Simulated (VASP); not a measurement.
# P (I4/mmm) in VASP: notebook

The runs below take P through single point, relaxation of cell and atoms, with PBE.

Program: VASP 6.6.1. These are calculated values, not measurements. Logs are shortened: lines on timing, memory, paths and dates and some standing lists are left out, and cuts for length are marked.

**1. The cell of the first run**

Symmetry: I4/mmm, No. 139, tetragonal system. The conventional cell has a = 4.585 Å, b = 4.585 Å, c = 6.602 Å, α = 90.00°, β = 90.00°, γ = 90.00°. Within 3.1 Å of P (site symmetry -4m2) lie 4 P at 2.35 Å. P (site symmetry 4mm) has 5 P at 2.30 to 2.35 Å within 3.0 Å.

The cell was generated, and may not be a known phase.

**2. Single point, PBE**

INCAR reads:

```
SYSTEM = P
ALGO     = Normal         ! electronic algorithm
EDIFF    = 1E-7           ! SCF threshold, eV
ENCUT    = 520            ! plane-wave cutoff, eV
GGA      = PE             ! functional
ISIF     = 2              ! what is computed and relaxed
ISMEAR   = 0              ! smearing method
LASPH    = .TRUE.         ! aspherical terms in the spheres
LCHARG   = .TRUE.         ! write CHGCAR
LELF     = .TRUE.         ! ELF
LREAL    = .FALSE.        ! projectors in reciprocal space
LVHAR    = .TRUE.       
LWAVE    = .FALSE.        ! write WAVECAR
NBANDS   = 18             ! bands
NELM     = 100            ! most SCF steps
PREC     = Accurate       ! precision mode
SIGMA    = 0.1            ! smearing width, eV
```

KPOINTS reads:

```
k-points
0
G
  14 14 14
  0 0 0
```

POSCAR reads:

```
P
1.0
   -2.2924960846      2.2924960846      3.3010732641
    2.2924960846     -2.2924960846      3.3010732641
    2.2924960846      2.2924960846     -3.3010732641
P
4
Direct
    0.2500000000      0.7500000000      0.5000000000
    0.7500000000      0.2500000000      0.5000000000
    0.6741064837      0.6741064837      0.0000000000
    0.3258935163      0.3258935163      0.0000000000
```

Potentials or basis: VASP PAW PBE potentials, release 64 (P).

Launch:

```console
> cat potpaw_PBE.64/P/POTCAR > POTCAR
> mpirun -np 1 vasp_std > vasp.out
```

OUTCAR:

```text
SYSTEM = P
   EDIFF = 1E-7
   ENCUT = 520
   GGA = PE
   ISIF = 2
   ISMEAR = 0
   LASPH = .TRUE.
   LREAL = .FALSE.
   NELM = 100
   PREC = Accurate

 ion  position               nearest neighbor table
   1  0.250  0.750  0.500-   4 2.35   3 2.35   4 2.35   3 2.35
   2  0.750  0.250  0.500-   4 2.35   3 2.35   4 2.35   3 2.35
   3  0.674  0.674  0.000-   4 2.30   2 2.35   1 2.35   1 2.35   2 2.35
   4  0.326  0.326  0.000-   3 2.30   2 2.35   1 2.35   1 2.35   2 2.35

  LATTYP: Found a body centered tetragonal cell.
 ALAT       =     4.5849921692
 C/A-ratio  =     1.4399471765

  Lattice vectors:

 A1 = (  -2.2924960846,   2.2924960846,   3.3010732641)
 A2 = (   2.2924960846,  -2.2924960846,   3.3010732641)
 A3 = (   2.2924960846,   2.2924960846,  -3.3010732641)

Analysis of symmetry for initial positions (statically):
=====================================================================
 Subroutine PRICEL returns:
 Original cell was already a primitive cell.

 Routine SETGRP: Setting up the symmetry group for a
 body centered tetragonal supercell.

 Subroutine GETGRP returns: Found 16 space group operations
 (whereof 16 operations were pure point group operations)
 out of a pool of 16 trial point group operations.

The static configuration has the point symmetry D_4h.

Analysis of symmetry for dynamics (positions and initial velocities):
=====================================================================
 Subroutine PRICEL returns:
 Original cell was already a primitive cell.

 Routine SETGRP: Setting up the symmetry group for a
 body centered tetragonal supercell.

 Subroutine GETGRP returns: Found 16 space group operations
 (whereof 16 operations were pure point group operations)
 out of a pool of 16 trial point group operations.

The dynamic configuration has the point symmetry D_4h.

 Subroutine INISYM returns: Found 16 space group operations
 (whereof 16 operations are pure point group operations),
 and found     1 'primitive' translations

----------------------------------------------------------------------------------------

                                     Primitive cell

  volume of cell :      69.3957

  direct lattice vectors                    reciprocal lattice vectors
    -2.292496085  2.292496085  3.301073264     0.000000000  0.218102881  0.151465890
     2.292496085 -2.292496085  3.301073264     0.218102881  0.000000000  0.151465890
     2.292496085  2.292496085 -3.301073264     0.218102881  0.218102881  0.000000000

  length of vectors
     4.626895427  4.626895427  4.626895427     0.265538665  0.265538665  0.308444052

  position of ions in fractional coordinates (direct lattice)
     0.250000000  0.750000000  0.500000000
     0.750000000  0.250000000  0.500000000
     0.674106484  0.674106484  0.000000000
     0.325893516  0.325893516  0.000000000

  ion indices of the primitive-cell ions
   primitive index   ion index
                 1           1
                 2           2
                 3           3
                 4           4

----------------------------------------------------------------------------------------

 KPOINTS: k-points

Automatic generation of k-mesh.
 Grid dimensions read from file:
 generate k-points for:   14   14   14

 Generating k-lattice:

  Cartesian coordinates                     Fractional coordinates (reciprocal lattice)
     0.000000000  0.015578777  0.010818992     0.071428571  0.000000000 -0.000000000
     0.015578777  0.000000000  0.010818992     0.000000000  0.071428571 -0.000000000
     0.015578777  0.015578777  0.000000000     0.000000000  0.000000000  0.071428571

  Length of vectors
     0.018967047  0.018967047  0.022031718

  Shift w.r.t. Gamma in fractional coordinates (k-lattice)
     0.000000000  0.000000000  0.000000000

 Subroutine IBZKPT returns following result:
 ===========================================

 Found    244 irreducible k-points:

 Following reciprocal coordinates:
            Coordinates               Weight
  0.000000  0.000000  0.000000      1.000000
  0.071429  0.000000 -0.000000      8.000000
  0.142857  0.000000 -0.000000      8.000000
  0.214286  0.000000  0.000000      8.000000
  0.285714  0.000000  0.000000      8.000000
  0.357143  0.000000 -0.000000      8.000000
[... 16 lines left out ...]
  0.214286  0.142857 -0.000000     16.000000
  0.285714  0.142857 -0.000000     16.000000
 [... further k-points ...]
   k-points           NKPTS =    244   k-points in BZ     NKDIM =    244   number of bands    NBANDS=     18
   number of dos      NEDOS =    301   number of ions     NIONS =      4
   total plane-waves  NPLWV =  46656
   dimension x,y,z NGX =    36 NGY =   36 NGZ =   36
   dimension x,y,z NGXF=    72 NGYF=   72 NGZF=   72
   ions per type =               4
   NGX,Y,Z   is equivalent  to a cutoff of  12.93, 12.93, 12.93 a.u.
   NGXF,Y,Z  is equivalent  to a cutoff of  25.87, 25.87, 25.87 a.u.
 SYSTEM =  P
   PREC   = accura    normal or accurate (medium, high low for compatibility)
   ISTART =      0    job   : 0-new  1-cont  2-samecut
   ICHARG =      2    charge: 1-file 2-atom 10-const
   ISPIN  =      1    spin polarized calculation?
   LNONCOLLINEAR =      F non collinear calculations
   LSORBIT =      F    spin-orbit coupling
   LASPH  =      T    aspherical Exc in radial PAW
   ENCUT  =  520.0 eV  38.22 Ry    6.18 a.u.   8.60  8.60  8.60*2*pi/ulx,y,z
   NELM   =    100;   NELMIN=  2; NELMDL= -5     # of ELM steps
   EDIFF  = 0.1E-06   stopping-criterion for ELM
   LREAL  =      F    real-space projection
   EDIFFG = 0.1E-05   stopping-criterion for IOM
   NSW    =      0    number of steps for IOM
   IBRION =     -1    ionic relax: 0-MD 1-quasi-New 2-CG
   NFREE  =      0    steps in history (QN), initial steepest desc. (CG)
   ISIF   =      2    stress and relaxation
   ISYM   =      2    0-nonsym 1-usesym 2-fastsym
   POTIM  = 0.5000    time-step for ionic-motion
   TEBEG  =    0.0;   TEEND  =   0.0 temperature during run
   PSTRESS=    0.0 pullay stress
   NELECT =      20.0000    total number of electrons
   NUPDOWN=      -1.0000    fix difference up-down
   EMIN   =  10.00;   EMAX   =-10.00  energy-range for DOS
   EFERMI =   0.00;   METHOD = LEGACY
   ISMEAR =     0;   SIGMA  =   0.10  broadening in eV -4-tet -1-fermi 0-gaus
   EFERMI_NEDOS =   21; number of points for ismear=-14 and -15
   IALGO  =     38    algorithm
   IMIX   =      4    mixing-type and parameters
     AMIX     =   0.40;   BMIX     =  1.00
     AMIX_MAG =   1.60;   BMIX_MAG =  1.00
  volume/ion in A,a.u.               =      17.35       117.08
  Fermi-wavevector in a.u.,A,eV,Ry     =   1.081369  2.043492 15.910103  1.169360
  Thomas-Fermi vector in A             =   2.217384
   LORBIT       =      0    0 simple, 1 ext, 2 COOP (PROOUT), +10 PAW based schemes
   GGA     = PE    functional components
   LHFCALC =     F    Hartree Fock is set to
   AEXX    =    0.0000 exact exchange contribution
   IVDW    =     0    specifies the selected vdW correction
   LEPSILON=     F    determine dielectric tensor
   LRPA    =     F    only Hartree local field effects (RPA)
 non-spin polarized calculation
 Gauss-broadening in eV      SIGMA  =   0.10
  energy-cutoff  :      520.00
  volume of cell :       69.40
 maximum number of plane-waves:      1890
   NGX = 17   NGY = 17   NGZ = 17

 number of electron      20.0000000 magnetization

 Free energy of the ion-electron system (eV)
  ---------------------------------------------------
  ext. energy  EPLUGINS =         0.00000000
  ---------------------------------------------------
  free energy    TOTEN  =       -20.49810694 eV

  energy without entropy =      -20.49045589  energy(sigma->0) =      -20.49428142

 E-fermi :   7.4257     XC(G=0): -10.2528

 val. band max:        7.4223774881   @ k =   0.5000   0.3571  -0.0000
 cond. band min:       7.4299902543   @ k =  -0.3571   0.5000   0.2857
 fundamental gap:      0.0076127662
 Fermi energy:         7.4257187188

 k-point     1 :       0.0000    0.0000    0.0000
  band No.  band energies     occupation
      1      -8.5349      2.00000
      2      -1.6223      2.00000
      3      -1.5841      2.00000
      4       0.3829      2.00000
      5       0.4337      2.00000
      6       0.4337      2.00000
[... 10 lines left out ...]
     17      16.5417      0.00000
     18      16.8040      0.00000

 k-point     2 :       0.0714    0.0000   -0.0000
  band No.  band energies     occupation
      1      -8.4915      2.00000
      2      -1.9548      2.00000
      3      -1.6122      2.00000
      4       0.3200      2.00000
      5       0.4437      2.00000
      6       0.7774      2.00000
[... 10 lines left out ...]
     17      15.4459      0.00000
     18      16.7037      0.00000

 k-point     3 :       0.1429    0.0000   -0.0000
  band No.  band energies     occupation
      1      -8.3619      2.00000
      2      -2.6611      2.00000
      3      -1.6449      2.00000
      4       0.1542      2.00000
      5       0.4748      2.00000
      6       1.4594      2.00000
[... 10 lines left out ...]
     17      14.3275      0.00000
     18      16.0598      0.00000

 k-point     4 :       0.2143    0.0000    0.0000
  band No.  band energies     occupation
      1      -8.1480      2.00000
      2      -3.4425      2.00000
      3      -1.6865      2.00000
      4      -0.0575      2.00000
      5       0.5298      2.00000
      6       2.1190      2.00000
[... 375 lines left out ...]
      4       0.0503      2.00000
      5       1.0962      2.00000
      6       1.4841      2.00000
[... 10 lines left out ...]
     17      13.7548      0.00000
     18      15.6390      0.00000

 k-point    23 :       0.2143    0.1429   -0.0000
  band No.  band energies     occupation
      1      -7.8467      2.00000
      2      -3.6989      2.00000
      3      -2.8059      2.00000
      4      -0.1990      2.00000
      5       1.0588      2.00000
      6       1.9776      2.00000
[... 10 lines left out ...]
     17      14.4116      0.00000
     18      14.9135      0.00000

 k-point    24 :       0.2857    0.1429   -0.0000
  band No.  band energies     occupation
      1      -7.5195      2.00000
      2      -4.4358      2.00000
      3      -2.8199      2.00000
      4      -0.4928      2.00000
      5       1.0002      2.00000
      6       2.3558      2.00000
[... 10 lines left out ...]
     17      14.1892      0.00000
     18      14.6692      0.00000

 [... further k-points ...]

------------------------ aborting loop because EDIFF is reached ----------------------------------------

  FORCE on cell =-STRESS in cart. coord.  units (eV):
  Direction    XX          YY          ZZ          XY          YZ          ZX
  --------------------------------------------------------------------------------------
  -------------------------------------------------------------------------------------
  Total       -0.1132001     -0.1132001     -0.0845049      0.0000000      0.0000000      0.0000000
  in kB       -2.6135144     -2.6135144     -1.9510116      0.0000000      0.0000000      0.0000000
  external PRESSURE =      -2.3926801 kB  Pullay stress =       0.0000000 kB

 VOLUME and BASIS-vectors are now :
 -----------------------------------------------------------------------------
  energy-cutoff  :      520.00
  volume of cell :       69.40
      direct lattice vectors                 reciprocal lattice vectors
    -2.292496085  2.292496085  3.301073264     0.000000000  0.218102881  0.151465890
     2.292496085 -2.292496085  3.301073264     0.218102881  0.000000000  0.151465890
     2.292496085  2.292496085 -3.301073264     0.218102881  0.218102881  0.000000000

 POSITION                                       TOTAL-FORCE (eV/Angst)
 -----------------------------------------------------------------------------------
      2.29250     -0.00000      1.65054        -0.000000     -0.000000     -0.000000
     -0.00000      2.29250      1.65054        -0.000000     -0.000000      0.000000
      0.00000      0.00000      4.45055         0.000000      0.000000     -0.012051
      0.00000      0.00000      2.15160         0.000000      0.000000      0.012051
 -----------------------------------------------------------------------------------
    total drift:                               -0.000000     -0.000000     -0.000000

  FREE ENERGIE OF THE ION-ELECTRON SYSTEM (eV)
  ---------------------------------------------------
  free  energy   TOTEN  =       -20.4981069425 eV

  energy  without entropy=      -20.4904558931  energy(sigma->0) =      -20.49428142
```

Wall time 6.9 min (1 thread of Intel Xeon 8259CL, shared host); peak memory 0.35 GiB.

Results:

```yaml
Free_energy: -20.4981 eV
Pressure: -0.2 GPa
Largest_force: 0.012 eV/Å
Band_gap_on_the_k_mesh: zero (bands 10 and 11 overlap by 2.34 eV)
```

Forces on the atoms (eV/Å):
```
P    0.000  0.000  0.000
P    0.000  0.000  0.000
P    0.000  0.000 -0.012
P    0.000  0.000  0.012
```

**3. Relaxation of cell and atoms, PBE**

INCAR reads:

```
PREC = Accurate
ENCUT = 600
EDIFF = 1E-6
ISMEAR = 0
SIGMA = 0.1
LREAL = F
LASPH = T
NELM = 80
ALGO = Normal
ISIF = 3
LWAVE = F
LCHARG = F
GGA = PE
IBRION = 2
NSW = 100
EDIFFG = -0.01
```

KPOINTS reads:

```
regular mesh
0
Gamma
  14 14 14
```

POSCAR reads:

```
P
1.0
   -2.2851499373      2.2851499373      3.3262893361
    2.2851499373     -2.2851499373      3.3262893361
    2.2851499373      2.2851499373     -3.3262893361
P
4
Direct
    0.2500000000      0.7500000000      0.5000000000
    0.7500000000      0.2500000000      0.5000000000
    0.6732651766      0.6732651766      0.0000000000
    0.3267348234      0.3267348234      0.0000000000
```

Potentials or basis: VASP PAW PBE potentials, release 64 (P).

Launch:

```console
> cat potpaw_PBE.64/P/POTCAR > POTCAR
> mpirun -np 1 vasp_std > vasp.out
```

Wall time 19 min (1 thread of Intel Xeon 8259CL, shared host); peak memory 0.39 GiB.

The run converged. Its results:

- Free energy: -20.4988 eV
- Relaxed volume: 17.31 Å³/atom
- Relaxed cell: a = 4.625 Å, b = 4.625 Å, c = 4.625 Å, α = 120.65°, β = 120.65°, γ = 88.88°
- Space group after relaxing (to 0.1 Å): I4/mmm (No. 139)
- Energy gained by relaxing: 0.1 meV/atom
- Ionic steps: 5
- Pressure after relaxing: 0.0 GPa
- Largest force after relaxing: 0.008 eV/Å
- Band gap on the k mesh: zero (bands 10 and 11 overlap by 2.37 eV)

Forces on the atoms (eV/Å):
```
P    0.000  0.000  0.000
P    0.000  0.000  0.000
P    0.000  0.000  0.008
P    0.000  0.000 -0.008
```

The path:
| step | energy change (eV) | largest force (eV/Å) | pressure (GPa) | volume (Å³) |
| --- | --- | --- | --- | --- |
| 1 | 0.0000 | 0.0166 | 0.01 | 69.48 |
| 2 | -0.0002 | 0.0157 | -0.03 | 69.48 |
| 3 | -0.0002 | 0.0315 | -0.05 | 69.49 |
| 4 | -0.0004 | 0.0255 | -0.04 | 69.43 |
| 5 | -0.0006 | 0.0081 | 0.00 | 69.25 |

Final structure:
```xyz
4
Lattice="-2.2896 2.2896 3.3022 2.2896 -2.2896 3.3022 2.2896 2.2896 -3.3022" Properties=species:S:1:pos:R:3 pbc="T T T"
P     2.2896    0.0000    1.6511
P     0.0000    2.2896    1.6511
P     0.0000    0.0000    4.4506
P     2.2896    2.2896   -1.1484
```

Levels at points of the mesh, in eV from the Fermi level:
| k point | band 7 | band 8 | band 9 | band 10 | band 11 | band 12 | band 13 | band 14 |
| --- | --- | --- | --- | --- | --- | --- | --- | --- |
| (0.00, 0.00, 0.00) | -4.51 | -4.51 | -2.47 | -1.84 | -1.55 | 1.35 | 1.35 | 2.13 |
| (0.50, 0.00, 0.00) | -4.92 | -3.30 | -1.39 | -0.26 | 0.11 | 2.28 | 3.15 | 3.84 |
| (0.50, 0.50, 0.00) | -1.46 | -0.68 | -0.06 | 0.16 | 1.34 | 1.49 | 2.12 | 2.58 |
| (0.50, 0.50, 0.50) | -3.20 | -3.20 | -2.16 | -0.69 | 1.46 | 3.25 | 3.51 | 4.50 |

The gap in the log of VASP goes by the Fermi energy; the results here count the filled bands.